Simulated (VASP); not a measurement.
# GaP in VASP: notebook

GaP is run at these levels: PBE+D3(BJ); tasks: single point.

Program: VASP 6.6.1. These are calculated values, not measurements. Logs are shortened: lines on timing, memory, paths and dates and some standing lists are left out, and cuts for length are marked.

### 1 The cell of the first run

The cell holds a slab with vacuum, 4 atoms: a = 3.881 Å, b = 3.881 Å, c = 18.291 Å, α = 90.00°, β = 90.00°, γ = 120.00°.

### 2 Single point, PBE+D3(BJ)

INCAR

```
SYSTEM = GaP
PREC     = Accurate       ! precision mode
ENCUT    = 400            ! plane-wave cutoff, eV
EDIFF    = 1E-6           ! SCF threshold, eV
ISMEAR   = 0              ! smearing method
SIGMA    = 0.05           ! smearing width, eV
LREAL    = .FALSE.        ! projectors in reciprocal space
LASPH    = .TRUE.         ! aspherical terms in the spheres
NELM     = 120            ! most SCF steps
ALGO     = Normal         ! electronic algorithm
ISIF     = 2              ! what is computed and relaxed
LWAVE    = .FALSE.        ! write WAVECAR
LCHARG   = .FALSE.        ! write CHGCAR
LDIPOL   = .TRUE.       
IDIPOL   = 3            
DIPOL    = 0.5 0.5 0.359
GGA      = PE             ! functional
IVDW     = 12             ! dispersion correction
NBANDS   = 26             ! bands
GGA_COMPAT= .FALSE.      
NELMDL   = -8
```

KPOINTS

```
regular mesh
0
G
  9 9 1
  0 0 0
```

POSCAR

```
GaP
1.0
    3.8810980839      0.0000000000      0.0000000000
   -1.9405490420      3.3611295353      0.0000000000
    0.0000000000      0.0000000000     18.2908070583
Ga P
2 2
Direct
    0.3333333333      0.6666666667      0.2676428390
    0.0000000000      1.0000000000      0.4729592866
    0.6666666667      0.3333333333      0.2460252293
    0.3333333333      0.6666666667      0.4513416769
```

Potentials or basis: VASP PAW PBE potentials, release 64 (Ga_d, P).

Command:

```bash
$ cat potpaw_PBE.64/Ga_d/POTCAR potpaw_PBE.64/P/POTCAR > POTCAR
$ mpirun -np 1 vasp_std > vasp.out
```

OUTCAR:

```text
SYSTEM = GaP
   PREC = Accurate
   ENCUT = 400
   EDIFF = 1E-6
   ISMEAR = 0
   LREAL = .FALSE.
   LASPH = .TRUE.
   NELM = 120
   ISIF = 2
   GGA = PE
   IVDW = 12
   NELMDL = -8
 IVDW          = 12

 ion  position               nearest neighbor table
   1  0.333  0.667  0.268-   3 2.28   3 2.28   3 2.28
   2  0.000  0.000  0.473-   4 2.28   4 2.28   4 2.28
   3  0.667  0.333  0.246-   1 2.28   1 2.28   1 2.28
   4  0.333  0.667  0.451-   2 2.28   2 2.28   2 2.28

  LATTYP: Found a hexagonal cell.
 ALAT       =     3.8810980839
 C/A-ratio  =     4.7127917571

  Lattice vectors:

 A1 = (   3.8810980839,   0.0000000000,   0.0000000000)
 A2 = (  -1.9405490420,   3.3611295353,   0.0000000000)
 A3 = (   0.0000000000,   0.0000000000,  18.2908070583)

Analysis of symmetry for initial positions (statically):
=====================================================================
 Subroutine PRICEL returns:
 Original cell was already a primitive cell.

 Routine SETGRP: Setting up the symmetry group for a
 hexagonal supercell.

 Subroutine GETGRP returns: Found  6 space group operations
 (whereof  6 operations were pure point group operations)
 out of a pool of 24 trial point group operations.

The static configuration has the point symmetry C_3v.

Analysis of symmetry for dynamics (positions and initial velocities):
=====================================================================
 Subroutine PRICEL returns:
 Original cell was already a primitive cell.

 Routine SETGRP: Setting up the symmetry group for a
 hexagonal supercell.

 Subroutine GETGRP returns: Found  6 space group operations
 (whereof  6 operations were pure point group operations)
 out of a pool of 24 trial point group operations.

The dynamic configuration has the point symmetry C_3v.

 Subroutine INISYM returns: Found  6 space group operations
 (whereof  6 operations are pure point group operations),
 and found     1 'primitive' translations

----------------------------------------------------------------------------------------

                                     Primitive cell

  volume of cell :     238.6013

  direct lattice vectors                    reciprocal lattice vectors
     3.881098084  0.000000000  0.000000000     0.257659038  0.148759515  0.000000000
    -1.940549042  3.361129535  0.000000000     0.000000000  0.297519030  0.000000000
     0.000000000  0.000000000 18.290807058     0.000000000  0.000000000  0.054672273

  length of vectors
     3.881098084  3.881098084 18.290807058     0.297519030  0.297519030  0.054672273

  position of ions in fractional coordinates (direct lattice)
     0.333333333  0.666666667  0.267642839
     0.000000000  0.000000000  0.472959287
     0.666666667  0.333333333  0.246025229
     0.333333333  0.666666667  0.451341677

  ion indices of the primitive-cell ions
   primitive index   ion index
                 1           1
                 2           2
                 3           3
                 4           4

----------------------------------------------------------------------------------------

 KPOINTS: regular mesh

Automatic generation of k-mesh.
 Grid dimensions read from file:
 generate k-points for:    9    9    1

 Generating k-lattice:

  Cartesian coordinates                     Fractional coordinates (reciprocal lattice)
     0.028628782  0.016528835  0.000000000     0.111111111  0.000000000  0.000000000
     0.000000000  0.033057670  0.000000000     0.000000000  0.111111111  0.000000000
     0.000000000  0.000000000  0.054672273     0.000000000  0.000000000  1.000000000

  Length of vectors
     0.033057670  0.033057670  0.054672273

  Shift w.r.t. Gamma in fractional coordinates (k-lattice)
     0.000000000  0.000000000  0.000000000

 Subroutine IBZKPT returns following result:
 ===========================================

 Found     12 irreducible k-points:

 Following reciprocal coordinates:
            Coordinates               Weight
  0.000000  0.000000  0.000000      1.000000
  0.111111 -0.000000  0.000000      6.000000
  0.222222 -0.000000  0.000000      6.000000
  0.333333  0.000000  0.000000      6.000000
  0.444444 -0.000000  0.000000      6.000000
  0.111111  0.111111  0.000000      6.000000
  0.222222  0.111111  0.000000     12.000000
  0.333333  0.111111  0.000000     12.000000
  0.444444  0.111111  0.000000      6.000000
  0.222222  0.222222  0.000000      6.000000
  0.333333  0.222222  0.000000     12.000000
  0.333333  0.333333  0.000000      2.000000
   k-points           NKPTS =     12   k-points in BZ     NKDIM =     12   number of bands    NBANDS=     26
   number of dos      NEDOS =    301   number of ions     NIONS =      4
   total plane-waves  NPLWV =  94080
   dimension x,y,z NGX =    28 NGY =   28 NGZ =  120
   dimension x,y,z NGXF=    56 NGYF=   56 NGZF=  240
   ions per type =               2   2
   NGX,Y,Z   is equivalent  to a cutoff of  11.99, 11.99, 10.91 a.u.
   NGXF,Y,Z  is equivalent  to a cutoff of  23.99, 23.99, 21.81 a.u.
 SYSTEM =  GaP
   PREC   = accura    normal or accurate (medium, high low for compatibility)
   ISTART =      0    job   : 0-new  1-cont  2-samecut
   ICHARG =      2    charge: 1-file 2-atom 10-const
   ISPIN  =      1    spin polarized calculation?
   LNONCOLLINEAR =      F non collinear calculations
   LSORBIT =      F    spin-orbit coupling
   LASPH  =      T    aspherical Exc in radial PAW
   ENCUT  =  400.0 eV  29.40 Ry    5.42 a.u.   6.33  6.33 29.83*2*pi/ulx,y,z
   NELM   =    120;   NELMIN=  2; NELMDL= -8     # of ELM steps
   EDIFF  = 0.1E-05   stopping-criterion for ELM
   LREAL  =      F    real-space projection
   EDIFFG = 0.1E-04   stopping-criterion for IOM
   NSW    =      0    number of steps for IOM
   IBRION =     -1    ionic relax: 0-MD 1-quasi-New 2-CG
   NFREE  =      0    steps in history (QN), initial steepest desc. (CG)
   ISIF   =      2    stress and relaxation
   ISYM   =      2    0-nonsym 1-usesym 2-fastsym
   POTIM  = 0.5000    time-step for ionic-motion
   TEBEG  =    0.0;   TEEND  =   0.0 temperature during run
   PSTRESS=    0.0 pullay stress
   NELECT =      36.0000    total number of electrons
   NUPDOWN=      -1.0000    fix difference up-down
   EMIN   =  10.00;   EMAX   =-10.00  energy-range for DOS
   EFERMI =   0.00;   METHOD = LEGACY
   ISMEAR =     0;   SIGMA  =   0.05  broadening in eV -4-tet -1-fermi 0-gaus
   EFERMI_NEDOS =   21; number of points for ismear=-14 and -15
   IALGO  =     38    algorithm
   IMIX   =      4    mixing-type and parameters
     AMIX     =   0.40;   BMIX     =  1.00
     AMIX_MAG =   1.60;   BMIX_MAG =  1.00
  volume/ion in A,a.u.               =      59.65       402.54
  Fermi-wavevector in a.u.,A,eV,Ry     =   0.871535  1.646962 10.334618  0.759573
  Thomas-Fermi vector in A             =   1.990656
   LORBIT       =      0    0 simple, 1 ext, 2 COOP (PROOUT), +10 PAW based schemes
   GGA     = PE    functional components
   LHFCALC =     F    Hartree Fock is set to
   AEXX    =    0.0000 exact exchange contribution
   IVDW    =    12    specifies the selected vdW correction
   LEPSILON=     F    determine dielectric tensor
   LRPA    =     F    only Hartree local field effects (RPA)
 non-spin polarized calculation
 Gauss-broadening in eV      SIGMA  =   0.05
  energy-cutoff  :      400.00
  volume of cell :      238.60
 maximum number of plane-waves:      4367
 NGX is ok and might be reduce to    28
   NGX = 13   NGY = 13   NGZ = 59

 number of electron      36.0000015 magnetization

 dipolmoment           0.000000      0.000000     -0.140601 electrons x Angstroem

 Free energy of the ion-electron system (eV)
  ---------------------------------------------------
  ext. energy  EPLUGINS =         0.00000000
  ---------------------------------------------------
  free energy    TOTEN  =       -16.60542318 eV

  energy without entropy =      -16.60542318  energy(sigma->0) =      -16.60542318

 E-fermi :  -1.3381     XC(G=0):  -4.2094

 val. band max:       -1.5830518393   @ k =   0.3333   0.3333   0.0000
 cond. band min:      -0.8750600668   @ k =   0.0000   0.0000   0.0000
 fundamental gap:      0.7079917725
 Fermi energy:        -1.3380792228

 k-point     1 :       0.0000    0.0000    0.0000
  band No.  band energies     occupation
      1     -17.2066      2.00000
      2     -17.0737      2.00000
      3     -17.0737      2.00000
      4     -17.0120      2.00000
      5     -17.0120      2.00000
      6     -16.0518      2.00000
[... 18 lines left out ...]
     25       3.3171      0.00000
     26       3.3171      0.00000

 k-point     2 :       0.1111   -0.0000    0.0000
  band No.  band energies     occupation
      1     -17.2000      2.00000
      2     -17.0771      2.00000
      3     -17.0695      2.00000
      4     -17.0140      2.00000
      5     -17.0101      2.00000
      6     -16.0454      2.00000
[... 18 lines left out ...]
     25       3.2199      0.00000
     26       3.5722      0.00000

 k-point     3 :       0.2222   -0.0000    0.0000
  band No.  band energies     occupation
      1     -17.1861      2.00000
      2     -17.0839      2.00000
      3     -17.0608      2.00000
      4     -17.0189      2.00000
      5     -17.0033      2.00000
      6     -16.0324      2.00000
[... 18 lines left out ...]
     25       3.9441      0.00000
     26       4.1191      0.00000

 k-point     4 :       0.3333    0.0000    0.0000
  band No.  band energies     occupation
      1     -17.1764      2.00000
      2     -17.0873      2.00000
      3     -17.0542      2.00000
      4     -17.0240      2.00000
      5     -16.9920      2.00000
      6     -16.0240      2.00000
[... 18 lines left out ...]
     25       4.9087      0.00000
     26       5.3269      0.00000

 k-point     5 :       0.4444   -0.0000    0.0000
  band No.  band energies     occupation
      1     -17.1742      2.00000
      2     -17.0866      2.00000
      3     -17.0516      2.00000
      4     -17.0269      2.00000
      5     -16.9830      2.00000
      6     -16.0227      2.00000
[... 18 lines left out ...]
     25       5.4588      0.00000
     26       5.6530      0.00000

 k-point     6 :       0.1111    0.1111    0.0000
  band No.  band energies     occupation
      1     -17.1894      2.00000
      2     -17.0826      2.00000
      3     -17.0631      2.00000
      4     -17.0172      2.00000
      5     -17.0059      2.00000
      6     -16.0354      2.00000
[... 18 lines left out ...]
     25       3.4651      0.00000
     26       3.9539      0.00000

 k-point     7 :       0.2222    0.1111    0.0000
  band No.  band energies     occupation
      1     -17.1762      2.00000
      2     -17.0885      2.00000
      3     -17.0564      2.00000
      4     -17.0217      2.00000
      5     -16.9974      2.00000
      6     -16.0233      2.00000
[... 18 lines left out ...]
     25       4.1468      0.00000
     26       4.5293      0.00000

 k-point     8 :       0.3333    0.1111    0.0000
  band No.  band energies     occupation
      1     -17.1690      2.00000
      2     -17.0897      2.00000
      3     -17.0534      2.00000
      4     -17.0250      2.00000
      5     -16.9881      2.00000
      6     -16.0173      2.00000
[... 18 lines left out ...]
     25       4.9662      0.00000
     26       5.4084      0.00000

 k-point     9 :       0.4444    0.1111    0.0000
  band No.  band energies     occupation
      1     -17.1676      2.00000
      2     -17.0889      2.00000
      3     -17.0527      2.00000
      4     -17.0262      2.00000
      5     -16.9842      2.00000
      6     -16.0163      2.00000
[... 18 lines left out ...]
     25       4.9775      0.00000
     26       5.7614      0.00000

 k-point    10 :       0.2222    0.2222    0.0000
  band No.  band energies     occupation
      1     -17.1633      2.00000
      2     -17.0934      2.00000
      3     -17.0546      2.00000
      4     -17.0235      2.00000
      5     -16.9918      2.00000
      6     -16.0113      2.00000
[... 18 lines left out ...]
     25       4.1117      0.00000
     26       4.4506      0.00000

 k-point    11 :       0.3333    0.2222    0.0000
  band No.  band energies     occupation
      1     -17.1547      2.00000
      2     -17.0954      2.00000
      3     -17.0549      2.00000
      4     -17.0240      2.00000
      5     -16.9895      2.00000
      6     -16.0036      2.00000
[... 18 lines left out ...]
     25       4.7898      0.00000
     26       5.1482      0.00000

 k-point    12 :       0.3333    0.3333    0.0000
  band No.  band energies     occupation
      1     -17.1459      2.00000
      2     -17.0994      2.00000
      3     -17.0559      2.00000
      4     -17.0229      2.00000
      5     -16.9917      2.00000
      6     -15.9953      2.00000
[... 18 lines left out ...]
     25       5.0474      0.00000
     26       5.4327      0.00000

------------------------ aborting loop because EDIFF is reached ----------------------------------------

 vacuum level on the upper side and lower side of the slab       (xc-potential included)        -0.997         0.773

 Edisp (eV)   -0.74750

 E8    (eV) :    -0.3279

  FORCE on cell =-STRESS in cart. coord.  units (eV):
  Direction    XX          YY          ZZ          XY          YZ          ZX
  --------------------------------------------------------------------------------------
  -------------------------------------------------------------------------------------
  Total      -0.07043    -0.07043    -0.82351     0.00000    -0.00000    -0.00000
  in kB      -0.47294    -0.47294    -5.52979     0.00000    -0.00000    -0.00000
  external pressure =       -2.16 kB  Pullay stress =        0.00 kB

 VOLUME and BASIS-vectors are now :
 -----------------------------------------------------------------------------
  energy-cutoff  :      400.00
  volume of cell :      238.60
      direct lattice vectors                 reciprocal lattice vectors
     3.881098084  0.000000000  0.000000000     0.257659038  0.148759515  0.000000000
    -1.940549042  3.361129535  0.000000000     0.000000000  0.297519030  0.000000000
     0.000000000  0.000000000 18.290807058     0.000000000  0.000000000  0.054672273

 POSITION                                       TOTAL-FORCE (eV/Angst)
 -----------------------------------------------------------------------------------
     -0.00000      2.24075      4.89540         0.000000      0.000000      0.271582
      0.00000      0.00000      8.65081        -0.000000      0.000000      0.005592
      1.94055      1.12038      4.50000        -0.000000      0.000000     -0.054114
     -0.00000      2.24075      8.25540         0.000000     -0.000000     -0.223060
 -----------------------------------------------------------------------------------
    total drift:                               -0.000002     -0.000001     -0.000908

  FREE ENERGIE OF THE ION-ELECTRON SYSTEM (eV)
  ---------------------------------------------------
  free  energy   TOTEN  =       -17.3529265421 eV

  energy  without entropy=      -17.3529265421  energy(sigma->0) =      -17.35292654

 vacuum level on the upper side and lower side of the slab         2.280         4.226
```

Run time: 52 s. Hardware: 1 thread of Intel Xeon 6975P-C (Granite Rapids), shared host; peak memory 0.3 GiB.

What came out:

```
Free energy                : -17.3529 eV
Largest force              : 0.272 eV/Å
Band gap on the k mesh     : 0.71 eV (least direct gap 1.04 eV)
Dispersion energy per atom : -0.187 eV
```

Forces in eV/Å, atoms in the order of the input:
```
Ga   0.000  0.000  0.272
Ga   0.000  0.000  0.006
P    0.000  0.000 -0.054
P    0.000  0.000 -0.223
```

### 3 Single point, PBE+D3(BJ)

INCAR: that of step 2 with these lines changed.

```diff
@@ -12,8 +12,11 @@
 LWAVE    = .FALSE.        ! write WAVECAR
-LCHARG   = .FALSE.        ! write CHGCAR
+LCHARG   = .TRUE.         ! write CHGCAR
 LDIPOL   = .TRUE.       
 IDIPOL   = 3            
-DIPOL    = 0.5 0.5 0.359
+DIPOL    = 0.5 0.5 0.374
 GGA      = PE             ! functional
 IVDW     = 12             ! dispersion correction
+LELF     = .TRUE.         ! ELF
+LVHAR    = .TRUE.       
+LVACPOTAV= .TRUE.       
 NBANDS   = 26             ! bands
```

KPOINTS

```
Automatic mesh
0
G
  9 9 1
  0 0 0
```

POSCAR

```
GaP
1.0
    3.8810980839      0.0000000000      0.0000000000
   -1.9405490420      3.3611295353      0.0000000000
    0.0000000000      0.0000000000     18.2908070583
Ga P
2 2
Direct
    0.3333333333      0.6666666667      0.2676428390
    0.0000000000      1.0000000000      0.5013888687
    0.6666666667      0.3333333333      0.2460252293
    0.3333333333      0.6666666667      0.4797712589
```

Potentials or basis: VASP PAW PBE potentials, release 64 (Ga_d, P).

Command:

```bash
$ cat potpaw_PBE.64/Ga_d/POTCAR potpaw_PBE.64/P/POTCAR > POTCAR
$ mpirun -np 1 vasp_std > vasp.out
```

Run time: 56 s. Hardware: 1 thread of Intel Xeon 6975P-C (Granite Rapids), shared host; peak memory 0.3 GiB.

It converged, with:

```
Free energy                : -17.2482 eV
Largest force              : 0.157 eV/Å
Band gap on the k mesh     : 0.80 eV (least direct gap 1.18 eV)
Dispersion energy per atom : -0.171 eV
```

Forces in eV/Å, atoms in the order of the input:
```
Ga   0.000  0.000  0.157
Ga   0.000  0.000 -0.043
P    0.000  0.000  0.017
P    0.000  0.000 -0.131
```

Levels at points of the mesh, in eV from the valence-band top:
```tsv
k point	band 16	band 17	band 18	band 19	band 20	band 21
(0.00, 0.00, 0.00)	-1.42	-0.40	-0.40	0.80	1.78	2.83
```

[end of part 1 of 2]
